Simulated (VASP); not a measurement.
## AlSn: single point with PBE

Crystal: AlSn.

```
CELL_PARAMETERS angstrom
4.19811 0.00000 0.00000
-2.09905 3.63567 0.00000
0.00000 0.00000 3.30685
ATOMIC_POSITIONS crystal
Sn 0.33333 0.66667 0.50000
Al 0.00000 0.00000 0.00000
```

```
Program             : VASP 6.6.1
Task                : single point
Functional          : PBE
Potentials or basis : VASP PAW PBE potentials, release 64 (Sn_d, Al)
Cutoff              : 500 eV
k mesh              : 6 × 6 × 7
Occupations         : fermi-dirac, width 0.05 eV
Spin                : no spin polarisation
```

```json
{
  "Pressure": "-0.3 GPa",
  "Band gap on the k mesh": "zero (an odd number of electrons rules out a gap without spin polarisation)"
}
```

Stress tensor (GPa, compression positive):
```
 1.23  0.00  0.00
 0.00  1.23  0.00
 0.00  0.00 -3.26
```

Levels at points of the mesh, in eV from the Fermi level:
```
           k point  band 6  band 7  band 8  band 9  band 10  band 11
(0.00, 0.00, 0.00)  -10.48   -0.26   -0.26    0.65     2.56     3.09
(0.50, 0.00, 0.00)   -8.66   -6.37   -1.86    0.56     4.39     6.45
```

Wall time 8.7 s on 1 thread of Intel Xeon 8481C (shared host), peak memory 0.17 GiB.

Caveat: spin-orbit coupling is left out, which moves the levels of the heavy elements.
